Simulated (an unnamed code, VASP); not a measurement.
**Two plane-wave programs on BP**

```
B P
1.0
     0.00000    2.26007    2.26007
     2.26007    0.00000    2.26007
     2.26007    2.26007    0.00000
B P
1 1
Direct
  0.99779 0.99779 0.99779
  0.75000 0.75000 0.75000
```

Change from the starting cell: atom 1 moved by [-0.01, -0.01, -0.01] A, PAW files.

Alike in both runs: task single point; functional PBEsol; k mesh 8 × 8 × 8; no spin polarisation.

|  | VASP | unnamed code |
| --- | --- | --- |
| version | VASP 6.6.1 | unnamed code |
| potentials or method | VASP PAW PBE potentials, release 64 (B, P) | PAW with the unnamed code's default frozen-core files, scalar-relativistic |
| plane-wave cutoff (eV) | 500 | 420 |
| occupations | gaussian, width 0.01 eV | fixed |
| valence electrons in the cell | 8 | 8 |

The unnamed code gave:

```
gap on the k mesh at the Fermi level (eV)                     : 1.07
pressure (GPa)                                                : 0.0
traceless stress, the component that is largest in VASP (GPa) : 0.57
rms of the force components (eV/Å)                            : 0.200
```

Problem. What did VASP give for the same quantities?

Solution. gap on the k mesh at the Fermi level (eV): 1.07; pressure (GPa): 0.2; traceless stress, the component that is largest in VASP (GPa): 0.58; rms of the force components (eV/Å): 0.200.

VASP's potentials were made for PBE, not for PBEsol. Atom by atom the forces differ by 0.000 eV/Å (rms over components).

Time and hardware:

- unnamed code: 1.9 s of wall time on 1 thread of an Intel Xeon Platinum 8488C (Sapphire Rapids), started by `dft run input.yaml --threads 1 --pin off --max-ram 3072MiB --backend cpu --events-out ev --progress --plain --runs-dir out`.

Each run was timed once on a shared host, so it is rough. A time includes anything else that the run computed. The unnamed code was a development build. These times show the scale of the cost.
